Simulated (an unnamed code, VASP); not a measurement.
# ZrSi2 in VASP and in the unnamed code

INCAR

```
  PREC = Accurate
  ENCUT = 600
  EDIFF = 1E-7
  ISMEAR = 0
  SIGMA = 0.1
  LREAL = False
  LASPH = True
  NELM = 80
  ALGO = Normal
  ISIF = 3
  LWAVE = False
  LCHARG = False
  GGA = PE
  IBRION = 2
  NSW = 90
  EDIFFG = -0.04
```

The input KPOINTS:

```
Automatic mesh
0
Gamma
  6 6 6
```

The input POSCAR:

```
ZrSi2
1.0
   -1.9278526900      1.9278526900      3.5921819800
    1.9278526900     -1.9278526900      3.5921819800
    1.9278526900      1.9278526900     -3.5921819800
Zr Si
1 2
Direct
    0.0000000000      0.0000000000      0.0000000000
    0.5000000000      0.0000000000      0.5000000000
    0.0000000000      0.5000000000      0.5000000000
```

Input for the unnamed code:

```yaml
crystal:
  lattice:
    - [-1.92785269, 1.92785269, 3.59218198]
    - [1.92785269, -1.92785269, 3.59218198]
    - [1.92785269, 1.92785269, -3.59218198]
  atoms:
    - { symbol: Zr, position: [0.0, 0.0, 0.0] }
    - { symbol: Si, position: [0.5, 0.0, 0.5] }
    - { symbol: Si, position: [0.0, 0.5, 0.5] }
basis:
  ecutwfc: 420
kpoints:
  mp_grid: { grid: [6, 6, 6] }
hamiltonian:
  xc: pbe
scf:
  occupations: { method: gaussian, width: 0.1 }
  lower_state_search: "off"
output:
  forces: true
  stress: true
  eigenvalues: true
relax:
  adjacent_minimum: "off"
  f_tol: 0.04
  max_steps: 70
  cell: { stress_tol: 0.4 }
```

Alike in both runs: task relaxation of cell and atoms; functional PBE; k mesh 6 × 6 × 6; occupations gaussian, width 0.1 eV; no spin polarisation.

|  | VASP | unnamed code |
| --- | --- | --- |
| version | VASP 6.6.1 | unnamed code |
| potentials or method | VASP PAW PBE potentials, release 64 (Zr_sv, Si) | scalar-relativistic, plane waves, PAW |
| plane-wave cutoff (eV) | 600 | 420 |
| valence electrons in the cell | 20 | 20 |

|  | VASP | unnamed code | unnamed code less VASP |
| --- | --- | --- | --- |
| gap on the k mesh at the Fermi level, each at its own relaxed structure (eV) | none | none | - |
| relaxed volume (Å³/atom) | 21.67 | 21.71 | +0.039 |
| relaxed length of the cell vector where the two differ most in proportion (Å) | 4.408 | 4.410 | +0.0028 |

A gap of «none» marks a metal or a gap that the smearing closes.

The k mesh is coarse, so the values compare programs but aren't converged. Noted on VASP's run: the volume moved by over 15 %.

How long it took:

- unnamed code: 17 s of wall time on 1 thread of an Intel Xeon 6975P-C (Granite Rapids), started by `dft run input.yaml --threads 1 --pin off --max-ram 2560MiB --backend cpu --events-out ev --progress --plain --runs-dir out`.

Each time is that of a single run on a shared host, so it is rough. The unnamed code's time covers its whole relaxation, of 17 steps. The unnamed code was a development build.
